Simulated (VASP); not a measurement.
# CoO (I4/mmm) in VASP: relaxation of shape and atoms at fixed volume with PBE

Aim: the relaxation of shape and atoms at fixed volume of CoO with PBE.

Program: VASP 6.6.1. These are calculated values, not measurements. Logs are shortened: lines on timing, memory, paths and dates and some standing lists are left out, and cuts for length are marked.

### Step 1. The cell of the first run

The typed cell holds 2 atoms: a = 2.910 Å, b = 2.910 Å, c = 2.910 Å, α = 119.94°, β = 119.94°, γ = 90.10°.

### Step 2. Relaxation of shape and atoms at fixed volume, PBE, collinear spin, ferromagnetic start (8.72 Å³/atom)

File INCAR:

```
SYSTEM = CoO
PREC = Accurate
ENCUT = 600
EDIFF = 1E-7
ISMEAR = 0
SIGMA = 0.1
LREAL = .FALSE.
LASPH = .TRUE.
NELM = 150
ALGO = Fast
ISIF = 4
LWAVE = .FALSE.
LCHARG = .FALSE.
ISPIN = 2
MAGMOM = 2.73 0.35
LORBIT = 11
LMAXMIX = 4
GGA = PE
IBRION = 2
NSW = 50
EDIFFG = -0.01
KPAR = 4
```

File KPOINTS:

```
regular mesh
0
G
  20 20 20
  0 0 0
```

File POSCAR:

```
CoO
1.0
   -1.4563162078      1.4563162078      2.0561190865
    1.4563162078     -1.4563162078      2.0561190865
    1.4563162078      1.4563162078     -2.0561190865
Co O
1 1
Direct
    0.0000000000      0.0000000000      0.0000000000
    0.5000000000      0.5000000000      0.0000000000
```

Potentials or basis: VASP PAW PBE potentials, release 64 (Co, O).

The run is started by

```sh
$ cat potpaw_PBE.64/Co/POTCAR potpaw_PBE.64/O/POTCAR > POTCAR
$ mpirun -np 4 vasp_std > vasp.out
```

OUTCAR:

```text
SYSTEM = CoO
   PREC = Accurate
   ENCUT = 600
   EDIFF = 1E-7
   ISMEAR = 0
   LREAL = .FALSE.
   LASPH = .TRUE.
   NELM = 150
   ISIF = 4
   ISPIN = 2
   LORBIT = 11
   GGA = PE
   IBRION = 2
   NSW = 50
   EDIFFG = -0.01

 ion  position               nearest neighbor table
   1  0.000  0.000  0.000-   2 2.06   2 2.06   2 2.06   2 2.06   2 2.06   2 2.06
   2  0.500  0.500  0.000-   1 2.06   1 2.06   1 2.06   1 2.06   1 2.06   1 2.06

  LATTYP: Found a body centered tetragonal cell.
 ALAT       =     2.9126324156
 C/A-ratio  =     1.4118630799

  Lattice vectors:

 A1 = (  -1.4563162078,   1.4563162078,   2.0561190865)
 A2 = (   1.4563162078,  -1.4563162078,   2.0561190865)
 A3 = (   1.4563162078,   1.4563162078,  -2.0561190865)

Analysis of symmetry for initial positions (statically):
=====================================================================
 Subroutine PRICEL returns:
 Original cell was already a primitive cell.

 Routine SETGRP: Setting up the symmetry group for a
 body centered tetragonal supercell.

 Subroutine GETGRP returns: Found 16 space group operations
 (whereof 16 operations were pure point group operations)
 out of a pool of 16 trial point group operations.

The static configuration has the point symmetry D_4h.

Analysis of symmetry for dynamics (positions and initial velocities):
=====================================================================
 Subroutine PRICEL returns:
 Original cell was already a primitive cell.

 Routine SETGRP: Setting up the symmetry group for a
 body centered tetragonal supercell.

 Subroutine GETGRP returns: Found 16 space group operations
 (whereof 16 operations were pure point group operations)
 out of a pool of 16 trial point group operations.

The dynamic configuration has the point symmetry D_4h.

Analysis of structural, dynamic, and magnetic symmetry:
=====================================================================
 Subroutine PRICEL returns:
 Original cell was already a primitive cell.

 Routine SETGRP: Setting up the symmetry group for a
 body centered tetragonal supercell.

 Subroutine GETGRP returns: Found 16 space group operations
 (whereof 16 operations were pure point group operations)
 out of a pool of 16 trial point group operations.

The overall configuration has the point symmetry D_4h.

 Subroutine INISYM returns: Found 16 space group operations
 (whereof 16 operations are pure point group operations),
 and found     1 'primitive' translations

----------------------------------------------------------------------------------------

                                     Primitive cell

  volume of cell :      17.4429

  direct lattice vectors                    reciprocal lattice vectors
    -1.456316208  1.456316208  2.056119086     0.000000000  0.343332030  0.243176576
     1.456316208 -1.456316208  2.056119086     0.343332030  0.000000000  0.243176576
     1.456316208  1.456316208 -2.056119086     0.343332030  0.343332030  0.000000000

  length of vectors
     2.910212963  2.910212963  2.910212963     0.420727620  0.420727620  0.485544813

  position of ions in fractional coordinates (direct lattice)
     0.000000000  0.000000000  0.000000000
     0.500000000  0.500000000  0.000000000

  ion indices of the primitive-cell ions
   primitive index   ion index
                 1           1
                 2           2

----------------------------------------------------------------------------------------

 KPOINTS: regular mesh

Automatic generation of k-mesh.
 Grid dimensions read from file:
 generate k-points for:   20   20   20

 Generating k-lattice:

  Cartesian coordinates                     Fractional coordinates (reciprocal lattice)
     0.000000000  0.017166602  0.012158829     0.050000000  0.000000000  0.000000000
     0.017166602  0.000000000  0.012158829     0.000000000  0.050000000  0.000000000
     0.017166602  0.017166602  0.000000000     0.000000000  0.000000000  0.050000000

  Length of vectors
     0.021036381  0.021036381  0.024277241

  Shift w.r.t. Gamma in fractional coordinates (k-lattice)
     0.000000000  0.000000000  0.000000000

[... 34 lines left out ...]
   total plane-waves  NPLWV =  13824
   dimension x,y,z NGX =    24 NGY =   24 NGZ =   24
   dimension x,y,z NGXF=    48 NGYF=   48 NGZF=   48
   ions per type =               1   1
   NGX,Y,Z   is equivalent  to a cutoff of  13.71, 13.71, 13.71 a.u.
   NGXF,Y,Z  is equivalent  to a cutoff of  27.42, 27.42, 27.42 a.u.
 SYSTEM =  CoO
   PREC   = accura    normal or accurate (medium, high low for compatibility)
   ISTART =      0    job   : 0-new  1-cont  2-samecut
   ICHARG =      2    charge: 1-file 2-atom 10-const
   ISPIN  =      2    spin polarized calculation?
   LNONCOLLINEAR =      F non collinear calculations
   LSORBIT =      F    spin-orbit coupling
   LASPH  =      T    aspherical Exc in radial PAW
   ENCUT  =  600.0 eV  44.10 Ry    6.64 a.u.   5.81  5.81  5.81*2*pi/ulx,y,z
   NELM   =    150;   NELMIN=  2; NELMDL= -5     # of ELM steps
   EDIFF  = 0.1E-06   stopping-criterion for ELM
   LREAL  =      F    real-space projection
   EDIFFG = -.1E-01   stopping-criterion for IOM
   NSW    =     50    number of steps for IOM
   IBRION =      2    ionic relax: 0-MD 1-quasi-New 2-CG
   NFREE  =      1    steps in history (QN), initial steepest desc. (CG)
   ISIF   =      4    stress and relaxation
   ISYM   =      2    0-nonsym 1-usesym 2-fastsym
   POTIM  = 0.5000    time-step for ionic-motion
   TEBEG  =    0.0;   TEEND  =   0.0 temperature during run
   PSTRESS=    0.0 pullay stress
   NELECT =      15.0000    total number of electrons
   NUPDOWN=      -1.0000    fix difference up-down
   EMIN   =  10.00;   EMAX   =-10.00  energy-range for DOS
   EFERMI =   0.00;   METHOD = LEGACY
   ISMEAR =     0;   SIGMA  =   0.10  broadening in eV -4-tet -1-fermi 0-gaus
   EFERMI_NEDOS =   21; number of points for ismear=-14 and -15
   IALGO  =     68    algorithm
   IMIX   =      4    mixing-type and parameters
     AMIX     =   0.40;   BMIX     =  1.00
     AMIX_MAG =   1.60;   BMIX_MAG =  1.00
  volume/ion in A,a.u.               =       8.72        58.86
  Fermi-wavevector in a.u.,A,eV,Ry     =   1.556797  2.941920 32.975319  2.423618
  Thomas-Fermi vector in A             =   2.660541
   LORBIT       =     11    0 simple, 1 ext, 2 COOP (PROOUT), +10 PAW based schemes
   GGA     = PE    functional components
   LHFCALC =     F    Hartree Fock is set to
   AEXX    =    0.0000 exact exchange contribution
   IVDW    =     0    specifies the selected vdW correction
   LEPSILON=     F    determine dielectric tensor
   LRPA    =     F    only Hartree local field effects (RPA)
 conjugate gradient relaxation of ions
 spin polarized calculation
 RMM-DIIS sequential band-by-band and
 Gauss-broadening in eV      SIGMA  =   0.10
  energy-cutoff  :      600.00
  volume of cell :       17.44
 maximum number of plane-waves:       604
   NGX = 11   NGY = 11   NGZ = 11

 number of electron      15.0000002 magnetization       2.4428975

 Free energy of the ion-electron system (eV)
  ---------------------------------------------------
  ext. energy  EPLUGINS =         0.00000000
  ---------------------------------------------------
  free energy    TOTEN  =       -12.97827349 eV

  energy without entropy =      -12.95565959  energy(sigma->0) =      -12.96696654

 E-fermi :   9.4176     XC(G=0): -13.0088

 val. band max:        9.4175676472   @ k =   0.5000   0.3000   0.0000
 cond. band min:       9.4182265063   @ k =  -0.2500   0.3500   0.1500
 fundamental gap:      0.0006588592
 Fermi energy:         9.4176388917

 spin component 1

 k-point     1 :       0.0000    0.0000    0.0000
  band No.  band energies     occupation
      1     -11.8002      1.00000
      2       5.7900      1.00000
      3       5.7948      1.00000
      4       5.7948      1.00000
      5       6.3055      1.00000
      6       6.3063      1.00000
      7       6.4217      1.00000
      8       6.4217      1.00000
      9       6.4379      1.00000
     10      11.0147      0.00000
     11      26.5894      0.00000
     12      28.4341      0.00000
     13      28.4349      0.00000
[... 356 lines left out ...]
      2       1.4023      1.00000
      3       3.1507      1.00000
      4       3.3054      1.00000
      5       7.0028      1.00000
      6       7.1500      1.00000
      7       7.5648      1.00000
      8       9.1173      0.99999
      9       9.4407      0.37242
     10      14.6040      0.00000
     11      20.3838      0.00000
     12      24.4586      0.00000
     13      24.7602      0.00000

 [... further k-points ...]

 spin component 2

 k-point     1 :       0.0000    0.0000    0.0000
  band No.  band energies     occupation
      1     -11.4527      1.00000
      2       6.1753      1.00000
      3       6.1828      1.00000
      4       6.1828      1.00000
      5       8.0506      1.00000
      6       8.0506      1.00000
      7       8.0588      1.00000
      8       9.2792      0.97489
      9       9.2828      0.97176
     10      11.4541      0.00000
     11      26.5216      0.00000
     12      28.8832      0.00000
     13      28.8835      0.00000
[... 356 lines left out ...]
      2       1.8582      1.00000
      3       4.2259      1.00000
      4       4.3465      1.00000
      5       8.7623      1.00000
      6       9.0255      1.00000
      7       9.1514      0.99992
      8      11.4142      0.00000
      9      11.7588      0.00000
     10      15.0017      0.00000
     11      20.8955      0.00000
     12      25.0107      0.00000
     13      25.2743      0.00000

 [... further k-points ...]
[... 5 lines left out ...]
  --------------------------------------------------------------------------------------
  -------------------------------------------------------------------------------------
  Total        1.7251302      1.7251302      1.7493045      0.0000000     -0.0000000      0.0000000
  in kB      158.4575138    158.4575138    160.6779872      0.0000000     -0.0000000      0.0000000
  external PRESSURE =     159.1976716 kB  Pullay stress =       0.0000000 kB

 VOLUME and BASIS-vectors are now :
 -----------------------------------------------------------------------------
  energy-cutoff  :      600.00
  volume of cell :       17.44
      direct lattice vectors                 reciprocal lattice vectors
    -1.456316208  1.456316208  2.056119086     0.000000000  0.343332030  0.243176576
     1.456316208 -1.456316208  2.056119086     0.343332030  0.000000000  0.243176576
     1.456316208  1.456316208 -2.056119086     0.343332030  0.343332030  0.000000000

 POSITION                                       TOTAL-FORCE (eV/Angst)
 -----------------------------------------------------------------------------------
      0.00000      0.00000      0.00000         0.000000     -0.000000      0.000000
      0.00000      0.00000      2.05612        -0.000000      0.000000      0.000000
 -----------------------------------------------------------------------------------
    total drift:                               -0.000000      0.000000     -0.000000

  FREE ENERGIE OF THE ION-ELECTRON SYSTEM (eV)
  ---------------------------------------------------
  free  energy   TOTEN  =       -12.9782734923 eV

  energy  without entropy=      -12.9556595921  energy(sigma->0) =      -12.96696654

 reached required accuracy - stopping structural energy minimisation

 total charge

# of ion       s       p       d       tot
------------------------------------------
    1        0.322   0.425   7.259   8.006
    2        1.556   3.462   0.000   5.018
--------------------------------------------------
tot          1.878   3.887   7.259  13.024

 magnetization (x)

# of ion       s       p       d       tot
------------------------------------------
    1        0.022   0.019   2.170   2.211
    2        0.030   0.165   0.000   0.195
--------------------------------------------------
tot          0.052   0.185   2.170   2.406
```

Wall time 3.1 min (4 MPI ranks of Oxide Virtual Turin-like, shared host); peak memory 0.37 GiB.

What came out:

```yaml
Free_energy: -12.9783 eV
Pressure_after_relaxing: 15.9 GPa
Net_moment: 2.44 μB per cell
Site_moments: Co +2.21; O +0.20 μB
Valence_electrons_inside_the_program's_atomic_spheres: Co 8.01; O 5.02
```

Stress tensor (GPa, compression positive):
```
15.85  0.00  0.00
 0.00 15.85  0.00
 0.00  0.00 16.07
```

Final structure:
```yaml
crystal:
  lattice:
    - [-1.45632, 1.45632, 2.05612]
    - [1.45632, -1.45632, 2.05612]
    - [1.45632, 1.45632, -2.05612]
  atoms:
    - { symbol: Co, position: [0.00000, 0.00000, 0.00000] }
    - { symbol: O, position: [0.50000, 0.50000, 0.00000] }
```

Levels at points of the mesh, in eV from the Fermi level:
Spin up:
| k point | band 6 | band 7 | band 8 | band 9 | band 10 | band 11 | band 12 | band 13 |
| --- | --- | --- | --- | --- | --- | --- | --- | --- |
| (0.00, 0.00, 0.00) | -3.11 | -3.00 | -3.00 | -2.98 | 1.60 | 17.17 | 19.02 | 19.02 |
| (0.50, 0.00, 0.00) | -2.07 | -1.51 | 0.50 | 0.51 | 5.31 | 10.35 | 14.16 | 14.20 |
| (0.50, 0.50, 0.00) | -2.68 | -1.98 | -1.73 | -1.73 | 6.66 | 10.46 | 12.27 | 16.98 |
| (0.50, 0.50, 0.50) | -2.67 | -1.98 | -1.73 | -1.73 | 6.66 | 10.48 | 12.25 | 16.98 |
Spin down:
| k point | band 2 | band 3 | band 4 | band 5 | band 6 | band 7 | band 8 | band 9 | band 10 | band 11 |
| --- | --- | --- | --- | --- | --- | --- | --- | --- | --- | --- |
| (0.00, 0.00, 0.00) | -3.24 | -3.23 | -3.23 | -1.37 | -1.37 | -1.36 | -0.14 | -0.13 | 2.04 | 17.10 |
| (0.50, 0.00, 0.00) | -8.64 | -5.52 | -5.51 | -0.21 | -0.20 | 0.13 | 2.86 | 2.86 | 5.55 | 10.96 |
| (0.50, 0.50, 0.00) | -7.36 | -4.59 | -4.58 | -2.71 | 0.10 | 0.11 | 0.42 | 1.08 | 7.41 | 10.80 |
| (0.50, 0.50, 0.50) | -7.36 | -4.59 | -4.59 | -2.71 | 0.11 | 0.11 | 0.43 | 1.08 | 7.41 | 10.82 |

Caveat: a cell with one magnetic atom can't hold antiferromagnetic order, which such compounds often take; semilocal functionals often make such compounds metallic where correlation or magnetic order opens a gap, which also shifts bond lengths. With open d or f shells a metallic result of PBE can be an artefact of self-interaction; +U or a hybrid may open a gap.
